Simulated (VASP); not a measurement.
Write the native input for VASP 6.6.1 that does the following.

```
Task                    : single point
Functional              : PBE
Potentials or basis     : VASP PAW PBE potentials, release 64 (Fe)
Cutoff                  : 520 eV
k mesh                  : 17 × 17 × 10
Occupations             : fermi-dirac, width 0.08 eV
Spin                    : no spin polarisation
Dipole correction       : no
k mesh for the DOS      : 26 × 26 × 15
Occupations for the DOS : tetrahedron
Further INCAR settings  : ALGO = Normal; EDIFF = 1e-06
```

Crystal: Fe.

```
Fe
1.0
     2.43416    0.00000    0.00000
    -1.21708    2.10804    0.00000
     0.00000    0.00000    3.84193
Fe
2
Direct
  0.33333 0.66667 0.25000
  0.66667 0.33333 0.75000
```

This isn't the form of Fe at room conditions, which is bcc.

One way to write it, as run:

POSCAR

```
Fe
1.0
    2.4341575853      0.0000000000      0.0000000000
   -1.2170787927      2.1080423057      0.0000000000
    0.0000000000      0.0000000000      3.8419344700
Fe
2
Direct
    0.3333333333      0.6666666667      0.2500000000
    0.6666666667      0.3333333333      0.7500000000
```

INCAR.step1

```
PREC = Accurate ; ENCUT = 520
EDIFF = 1E-6 ; ISMEAR = -1
SIGMA = 0.08 ; LREAL = False
LASPH = True ; NELM = 120
ALGO = Normal ; ISIF = 2
LWAVE = False ; LCHARG = True
LMAXMIX = 4 ; GGA = PE
NBANDS = 15 ; GGA_COMPAT = False
NEDOS = 2001 ; LORBIT = 11
```

KPOINTS.step1

```
regular mesh
0
Gamma
  17 17 10
```

INCAR.step2

```
PREC = Accurate ; ENCUT = 520
EDIFF = 1E-6 ; ISMEAR = -5
SIGMA = 0.08 ; LREAL = False
LASPH = True ; NELM = 120
ALGO = Normal ; ISIF = 2
LWAVE = False ; LCHARG = False
LMAXMIX = 4 ; GGA = PE
LORBIT = 11 ; NEDOS = 2001
ICHARG = 11 ; GGA_COMPAT = False
```

KPOINTS.step2

```
regular mesh
0
Gamma
  26 26 15
```

Potentials or basis: VASP PAW PBE potentials, release 64 (Fe).

Command:

```bash
$ cat potpaw_PBE.64/Fe/POTCAR > POTCAR
$ cp INCAR.step1 INCAR
$ cp KPOINTS.step1 KPOINTS
$ mpirun -np 1 vasp_std > vasp.out
$ cp INCAR.step2 INCAR
$ cp KPOINTS.step2 KPOINTS
$ mpirun -np 1 vasp_std > vasp.out
```

It gave:

* Valence electrons inside the program's atomic spheres: Fe 7.60

Caveat: the run has no spin polarisation.

Run time: 120 s on 1 thread of Intel(R) Xeon(R) Platinum 8259CL CPU @ 2.50GHz (Skylake/Cascade Lake), on a shared host, peak memory 0.24 GiB.
